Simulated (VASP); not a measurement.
A run of VASP 6.6.1:

Contents of INCAR:

```
ALGO = Normal
EDIFF = 1E-7
EDIFFG = -0.08
ENCUT = 500
GGA = PE
GGA_COMPAT = F
IBRION = 2
ISIF = 3
ISMEAR = 0
LASPH = T
LCHARG = F
LREAL = F
LWAVE = F
NELM = 120
NELMIN = 4
NSW = 36
PREC = Accurate
SIGMA = 0.15
```

KPOINTS

```
k-points
0
Gamma
  3 3 3
```

POSCAR

```
HfHCl3
1.0
    4.7892469900      0.0000000000      0.0000000000
    0.0000000000      4.7892469900      0.0000000000
    0.0000000000      0.0000000000      4.7892469900
Hf H Cl
1 1 3
Direct
    0.5000000000      0.5000000000      0.5000000000
    0.0000000000      0.0000000000      0.0000000000
    0.0000000000      0.5000000000      0.5000000000
    0.5000000000      0.5000000000      0.0000000000
    0.5000000000      0.0000000000      0.5000000000
```

Potentials or basis: VASP PAW PBE potentials, release 64 (Hf_pv, H, Cl).

Run with:

```console
$ cat potpaw_PBE.64/Hf_pv/POTCAR potpaw_PBE.64/H/POTCAR potpaw_PBE.64/Cl/POTCAR > POTCAR
$ mpirun -np 1 vasp_std > vasp.out
```

Hardware: 1 thread of Intel(R) Xeon(R) Processor (Emerald Rapids), with other jobs on the host.

**Question.** Estimate the wall time of this run.

**Answer.** Run time: 46 s on 1 thread of Intel(R) Xeon(R) Processor (Emerald Rapids) (shared host), peak memory 0.21 GiB. Counts: scf iterations 45, k points 4, ion steps 3.
